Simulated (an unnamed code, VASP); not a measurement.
ZnS in VASP and in the unnamed code

```
CELL_PARAMETERS angstrom
0.00000 2.69409 2.61326
2.69409 0.00000 2.61326
2.69409 2.69409 0.00000
ATOMIC_POSITIONS crystal
Zn 0.00000 0.00000 0.00000
S 0.25000 0.25000 0.25000
```

Change from the starting cell: uniaxial_z strain -3.0%.

Alike in both runs: task single point; functional HSE06; k mesh 6 × 6 × 6; no spin polarisation.

|  | VASP | unnamed code |
| --- | --- | --- |
| version | VASP 6.6.1 | unnamed code |
| potentials or method | VASP PAW PBE potentials, release 64 (Zn, S) | plane waves, PAW |
| plane-wave cutoff (eV) | 520 | 420 |
| occupations | gaussian, width 0.01 eV | fixed |
| valence electrons in the cell | 18 | 18 |

VASP gave:

| Property | Result |
| --- | --- |
| gap on the k mesh at the Fermi level (eV) | 3.44 |
| pressure (GPa) | 4.2 |
| traceless stress, the component that is largest in VASP (GPa) | 0.77 |

What did the unnamed code give for the same quantities?

gap on the k mesh at the Fermi level (eV): 3.45; pressure (GPa): 4.3; traceless stress, the component that is largest in VASP (GPa): 0.76.

The unnamed code's warnings: stress exchange threshold loose, stress scf threshold loose.

Run times:

|  | VASP | unnamed code |
| --- | --- | --- |
| wall time | not given | 17 s |
| run on | 1 core | 2 threads |
| processor | virtual AMD Turin | AMD EPYC 7R13 (Zen 3) |
| GPUs | none | 1 NVIDIA H100 GPU |
| launch command | `mpirun -np 1 vasp_std > vasp.out` | not recorded |

Each run was timed once on a shared host, so it is rough. A time includes anything else that the run computed. The unnamed code was a development build.
